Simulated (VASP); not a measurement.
# WC (P-6m2) in VASP: single point with PBEsol

Aim: the single point of WC with PBEsol.

Program: VASP 6.6.1. These are calculated values, not measurements. Logs are shortened: lines on timing, memory, paths and dates and some standing lists are left out, and cuts for length are marked.

## Step 1: The cell of the first run

Symmetry: P-6m2, No. 187, hexagonal system. Conventional cell: a = 2.876 Å, b = 2.876 Å, c = 2.955 Å, α = 90.00°, β = 90.00°, γ = 120.00°. Within 3.0 Å of W (site symmetry -6m2) lie 6 C at 2.22 Å and 8 W at 2.88 to 2.96 Å. C (site symmetry -6m2) has 6 W at 2.22 Å and 8 C at 2.88 to 2.96 Å within 3.0 Å.

## Step 2: Single point, PBEsol

The input, INCAR:

```
ALGO = Normal
EDIFF = 1E-6
ENCUT = 1300
GGA = PS
GGA_COMPAT = F
ISIF = 2
ISMEAR = 0
LASPH = T
LCHARG = F
LREAL = F
LWAVE = F
NBANDS = 16
NELM = 120
PREC = Accurate
SIGMA = 0.1
```

The input, KPOINTS:

```
k-points
0
Gamma
  24 24 18
```

The input, POSCAR:

```
WC
1.0
    2.8760508622      0.0000000000      0.0000000000
   -1.4380254311      2.4907331092      0.0000000000
    0.0000000000      0.0000000000      2.9550059140
W C
1 1
Direct
   -0.0000000010      0.0000000010      0.0000000000
    0.6666666677      0.3333333323      0.5000000000
```

Potentials or basis: VASP PAW PBE potentials, release 64 (W_sv, C_h).

The run is started by

```console
$ cat potpaw_PBE.64/W_sv/POTCAR potpaw_PBE.64/C_h/POTCAR > POTCAR
$ mpirun -np 1 vasp_std > vasp.out
```

OUTCAR:

```text
EDIFF = 1E-6
   ENCUT = 1300
   GGA = PS
   ISIF = 2
   ISMEAR = 0
   LASPH = T
   LREAL = F
   NELM = 120
   PREC = Accurate

 ion  position               nearest neighbor table
   1  1.000  0.000  0.000-   2 2.22   2 2.22   2 2.22   2 2.22   2 2.22   2 2.22
   2  0.667  0.333  0.500-   1 2.22   1 2.22   1 2.22   1 2.22   1 2.22   1 2.22

  LATTYP: Found a hexagonal cell.
 ALAT       =     2.8760508622
 C/A-ratio  =     1.0274525923

  Lattice vectors:

 A1 = (   2.8760508622,   0.0000000000,   0.0000000000)
 A2 = (  -1.4380254311,   2.4907331092,   0.0000000000)
 A3 = (   0.0000000000,   0.0000000000,   2.9550059140)

Analysis of symmetry for initial positions (statically):
=====================================================================
 Subroutine PRICEL returns:
 Original cell was already a primitive cell.

 Routine SETGRP: Setting up the symmetry group for a
 hexagonal supercell.

 Subroutine GETGRP returns: Found 12 space group operations
 (whereof 12 operations were pure point group operations)
 out of a pool of 24 trial point group operations.

The static configuration has the point symmetry D_3h.

Analysis of symmetry for dynamics (positions and initial velocities):
=====================================================================
 Subroutine PRICEL returns:
 Original cell was already a primitive cell.

 Routine SETGRP: Setting up the symmetry group for a
 hexagonal supercell.

 Subroutine GETGRP returns: Found 12 space group operations
 (whereof 12 operations were pure point group operations)
 out of a pool of 24 trial point group operations.

The dynamic configuration has the point symmetry D_3h.

 Subroutine INISYM returns: Found 12 space group operations
 (whereof 12 operations are pure point group operations),
 and found     1 'primitive' translations

----------------------------------------------------------------------------------------

                                     Primitive cell

  volume of cell :      21.1681

  direct lattice vectors                    reciprocal lattice vectors
     2.876050862  0.000000000  0.000000000     0.347698997  0.200744109  0.000000000
    -1.438025431  2.490733109  0.000000000     0.000000000  0.401488219  0.000000000
     0.000000000  0.000000000  2.955005914     0.000000000  0.000000000  0.338408798

  length of vectors
     2.876050862  2.876050862  2.955005914     0.401488219  0.401488219  0.338408798

  position of ions in fractional coordinates (direct lattice)
     0.999999999  0.000000001  0.000000000
     0.666666668  0.333333332  0.500000000

  ion indices of the primitive-cell ions
   primitive index   ion index
                 1           1
                 2           2

----------------------------------------------------------------------------------------

 KPOINTS: k-points

Automatic generation of k-mesh.
 Grid dimensions read from file:
 generate k-points for:   24   24   18

 Generating k-lattice:

  Cartesian coordinates                     Fractional coordinates (reciprocal lattice)
     0.014487458  0.008364338  0.000000000     0.041666667 -0.000000000  0.000000000
     0.000000000  0.016728676  0.000000000     0.000000000  0.041666667  0.000000000
     0.000000000  0.000000000  0.018800489     0.000000000  0.000000000  0.055555556

  Length of vectors
     0.016728676  0.016728676  0.018800489

  Shift w.r.t. Gamma in fractional coordinates (k-lattice)
     0.000000000  0.000000000  0.000000000

 Subroutine IBZKPT returns following result:
 ===========================================

 Found    610 irreducible k-points:

 Following reciprocal coordinates:
            Coordinates               Weight
  0.000000  0.000000  0.000000      1.000000
  0.041667  0.000000  0.000000      6.000000
  0.083333  0.000000  0.000000      6.000000
  0.125000  0.000000  0.000000      6.000000
  0.166667  0.000000  0.000000      6.000000
  0.208333  0.000000  0.000000      6.000000
[... 16 lines left out ...]
  0.416667  0.041667  0.000000     12.000000
  0.458333  0.041667  0.000000     12.000000
 [... further k-points ...]
   k-points           NKPTS =    610   k-points in BZ     NKDIM =    610   number of bands    NBANDS=     16
   number of dos      NEDOS =    301   number of ions     NIONS =      2
   total plane-waves  NPLWV =  46656
   dimension x,y,z NGX =    36 NGY =   36 NGZ =   36
   dimension x,y,z NGXF=    72 NGYF=   72 NGZF=   72
   ions per type =               1   1
   NGX,Y,Z   is equivalent  to a cutoff of  20.81, 20.81, 20.25 a.u.
   NGXF,Y,Z  is equivalent  to a cutoff of  41.62, 41.62, 40.51 a.u.
 SYSTEM =  unknown system
   PREC   = accura    normal or accurate (medium, high low for compatibility)
   ISTART =      0    job   : 0-new  1-cont  2-samecut
   ICHARG =      2    charge: 1-file 2-atom 10-const
   ISPIN  =      1    spin polarized calculation?
   LNONCOLLINEAR =      F non collinear calculations
   LSORBIT =      F    spin-orbit coupling
   LASPH  =      T    aspherical Exc in radial PAW
   ENCUT  = 1300.0 eV  95.55 Ry    9.77 a.u.   8.46  8.46  8.69*2*pi/ulx,y,z
   NELM   =    120;   NELMIN=  2; NELMDL= -5     # of ELM steps
   EDIFF  = 0.1E-05   stopping-criterion for ELM
   LREAL  =      F    real-space projection
   EDIFFG = 0.1E-04   stopping-criterion for IOM
   NSW    =      0    number of steps for IOM
   IBRION =     -1    ionic relax: 0-MD 1-quasi-New 2-CG
   NFREE  =      0    steps in history (QN), initial steepest desc. (CG)
   ISIF   =      2    stress and relaxation
   ISYM   =      2    0-nonsym 1-usesym 2-fastsym
   POTIM  = 0.5000    time-step for ionic-motion
   TEBEG  =    0.0;   TEEND  =   0.0 temperature during run
   PSTRESS=    0.0 pullay stress
   NELECT =      18.0000    total number of electrons
   NUPDOWN=      -1.0000    fix difference up-down
   EMIN   =  10.00;   EMAX   =-10.00  energy-range for DOS
   EFERMI =   0.00;   METHOD = LEGACY
   ISMEAR =     0;   SIGMA  =   0.10  broadening in eV -4-tet -1-fermi 0-gaus
   EFERMI_NEDOS =   21; number of points for ismear=-14 and -15
   IALGO  =     38    algorithm
   IMIX   =      4    mixing-type and parameters
     AMIX     =   0.40;   BMIX     =  1.00
     AMIX_MAG =   1.60;   BMIX_MAG =  1.00
  volume/ion in A,a.u.               =      10.58        71.42
  Fermi-wavevector in a.u.,A,eV,Ry     =   1.550976  2.930919 32.729158  2.405525
  Thomas-Fermi vector in A             =   2.655562
   LORBIT       =      0    0 simple, 1 ext, 2 COOP (PROOUT), +10 PAW based schemes
   GGA     = PS    functional components
   LHFCALC =     F    Hartree Fock is set to
   AEXX    =    0.0000 exact exchange contribution
   IVDW    =     0    specifies the selected vdW correction
   LEPSILON=     F    determine dielectric tensor
   LRPA    =     F    only Hartree local field effects (RPA)
 non-spin polarized calculation
 Gauss-broadening in eV      SIGMA  =   0.10
  energy-cutoff  :     1300.00
  volume of cell :       21.17
 maximum number of plane-waves:      2334
 NGX is ok and might be reduce to    36

 number of electron      18.0000000 magnetization

 Free energy of the ion-electron system (eV)
  ---------------------------------------------------
  ext. energy  EPLUGINS =         0.00000000
  ---------------------------------------------------
  free energy    TOTEN  =       -23.80240567 eV

  energy without entropy =      -23.80128499  energy(sigma->0) =      -23.80184533

 E-fermi :  10.9362     XC(G=0): -13.8681

 val. band max:       10.9158856513   @ k =   0.1250   0.0000   0.4444
 cond. band min:      10.9388321213   @ k =   0.3750   0.1667   0.0000
 fundamental gap:      0.0229464700
 Fermi energy:        10.9361966462

 k-point     1 :       0.0000    0.0000    0.0000
  band No.  band energies     occupation
      1     -63.0168      2.00000
      2     -27.1006      2.00000
      3     -26.8331      2.00000
      4     -26.8331      2.00000
      5      -3.2804      2.00000
      6       6.6408      2.00000
[... 8 lines left out ...]
     15      24.8105      0.00000
     16      27.8964      0.00000

 k-point     2 :       0.0417    0.0000    0.0000
  band No.  band energies     occupation
      1     -63.0157      2.00000
      2     -27.0985      2.00000
      3     -26.8490      2.00000
      4     -26.8367      2.00000
      5      -3.2337      2.00000
      6       6.6745      2.00000
[... 8 lines left out ...]
     15      24.7372      0.00000
     16      27.9958      0.00000

 k-point     3 :       0.0833    0.0000    0.0000
  band No.  band energies     occupation
      1     -63.0124      2.00000
      2     -27.0922      2.00000
      3     -26.8955      2.00000
      4     -26.8472      2.00000
      5      -3.0957      2.00000
      6       6.7603      2.00000
[... 8 lines left out ...]
     15      24.5776      0.00000
     16      28.2876      0.00000

 k-point     4 :       0.1250    0.0000    0.0000
  band No.  band energies     occupation
      1     -63.0072      2.00000
      2     -27.0822      2.00000
      3     -26.9688      2.00000
      4     -26.8638      2.00000
      5      -2.8724      2.00000
      6       6.8149      2.00000
[... 8 lines left out ...]
     15      24.4416      0.00000
     16      28.7536      0.00000
[... 324 lines left out ...]
 k-point    22 :       0.3750    0.0417    0.0000
  band No.  band energies     occupation
      1     -62.9571      2.00000
      2     -27.6230      2.00000
      3     -27.0277      2.00000
      4     -26.9861      2.00000
      5      -0.2758      2.00000
      6       4.4986      2.00000
[... 8 lines left out ...]
     15      24.9327      0.00000
     16      28.3147      0.00000

 k-point    23 :       0.4167    0.0417    0.0000
  band No.  band energies     occupation
      1     -62.9528      2.00000
      2     -27.6765      2.00000
      3     -27.0414      2.00000
      4     -26.9778      2.00000
      5       0.0348      2.00000
      6       4.2696      2.00000
[... 8 lines left out ...]
     15      24.1315      0.00000
     16      28.8496      0.00000

 k-point    24 :       0.4583    0.0417    0.0000
  band No.  band energies     occupation
      1     -62.9506      2.00000
      2     -27.7041      2.00000
      3     -27.0485      2.00000
      4     -26.9735      2.00000
      5       0.2090      2.00000
      6       4.1435      2.00000
[... 8 lines left out ...]
     15      23.6695      0.00000
     16      29.1624      0.00000

 [... further k-points ...]

------------------------ aborting loop because EDIFF is reached ----------------------------------------

  FORCE on cell =-STRESS in cart. coord.  units (eV):
  Direction    XX          YY          ZZ          XY          YZ          ZX
  --------------------------------------------------------------------------------------
  -------------------------------------------------------------------------------------
  Total        0.1274810      0.1274810     -4.7259688      0.0000000      0.0000000      0.0000000
  in kB        9.6488117      9.6488117   -357.7003142      0.0000000      0.0000000      0.0000000
  external PRESSURE =    -112.8008969 kB  Pullay stress =       0.0000000 kB

 VOLUME and BASIS-vectors are now :
 -----------------------------------------------------------------------------
  energy-cutoff  :     1300.00
  volume of cell :       21.17
      direct lattice vectors                 reciprocal lattice vectors
     2.876050862  0.000000000  0.000000000     0.347698997  0.200744109  0.000000000
    -1.438025431  2.490733109  0.000000000     0.000000000  0.401488219  0.000000000
     0.000000000  0.000000000  2.955005914     0.000000000  0.000000000  0.338408798

 POSITION                                       TOTAL-FORCE (eV/Angst)
 -----------------------------------------------------------------------------------
      2.87605      0.00000      0.00000        -0.000000      0.000000      0.000000
      1.43803      0.83024      1.47750         0.000000      0.000000      0.000000
 -----------------------------------------------------------------------------------
    total drift:                                0.000003     -0.000002      0.000000

  FREE ENERGIE OF THE ION-ELECTRON SYSTEM (eV)
  ---------------------------------------------------
  free  energy   TOTEN  =       -23.8024056744 eV

  energy  without entropy=      -23.8012849853  energy(sigma->0) =      -23.80184533
```

Wall time 3.9 min (1 thread of Intel Xeon Platinum 8559C (Emerald Rapids), shared host); peak memory 0.87 GiB.

What came out:

- Free energy: -23.8024 eV
- Pressure: -11.3 GPa
- Band gap on the k mesh: zero (bands 9 and 10 overlap by 1.15 eV)

Levels at points of the mesh, in eV from the Fermi level:
```
           k point  band 7  band 8  band 9  band 10  band 11  band 12
(0.00, 0.00, 0.00)   -2.86   -2.86   -0.34     3.10     3.10     5.37
(0.50, 0.00, 0.00)   -4.02   -3.49   -0.06     2.12     4.78     5.32
(0.00, 0.00, 0.50)   -1.42   -1.42   -0.58    -0.58     2.70     4.76
(0.50, 0.00, 0.50)   -4.23   -3.80    0.17     4.67     4.80     6.45
```

Caveat: the stress differs along the axes, from -36 to 1 GPa; the PAW data sets were made with another functional, which shifts forces and pressure a little; spin-orbit coupling is left out, which moves the levels of the heavy elements.

The gap in the log of VASP goes by the Fermi energy; the results here count the filled bands.